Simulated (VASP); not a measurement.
Here is a VASP 6.6.1 calculation.

File INCAR:

```
SYSTEM = MgSe
ALGO = Normal ; EDIFF = 1E-6
ENCUT = 600 ; GGA = PE
GGA_COMPAT = .False. ; ISIF = 2
ISMEAR = 0 ; LASPH = .True.
LCHARG = .False. ; LREAL = .False.
LWAVE = .False. ; NBANDS = 11
NELM = 120 ; PREC = Accurate
SIGMA = 0.1
```

File KPOINTS:

```
k-points
0
Gamma
  4 4 4
  0 0 0
```

The input POSCAR:

```
MgSe
1.0
    0.0000000000      2.7341140846      2.7341140846
    2.7341140846      0.0000000000      2.7341140846
    2.7341140846      2.7341140846      0.0000000000
Mg Se
1 1
Direct
    0.0000000000      0.0000000000      0.0000000000
    0.2500000000      0.2500000000      0.2500000000
```

Potentials or basis: VASP PAW PBE potentials, release 64 (Mg, Se).

The run is started by

```console
$ cat potpaw_PBE.64/Mg/POTCAR potpaw_PBE.64/Se/POTCAR > POTCAR
$ mpirun -np 1 vasp_std > vasp.out
```

Task: Estimate the band gap on the k mesh.

Result: 3.07 eV, indirect (least direct gap 3.85 eV).

Task: Predict the pressure.

Result: 22.1 GPa.

Caveat: the k points lie up to 0.50 Å⁻¹ apart. A k mesh can miss the band edges.

The PBE single point behind this (2 atoms in its input) took 46 s (wall time) on one MPI rank of AMD EPYC 7R13 (Zen 3). The host was shared, so the time is rough.
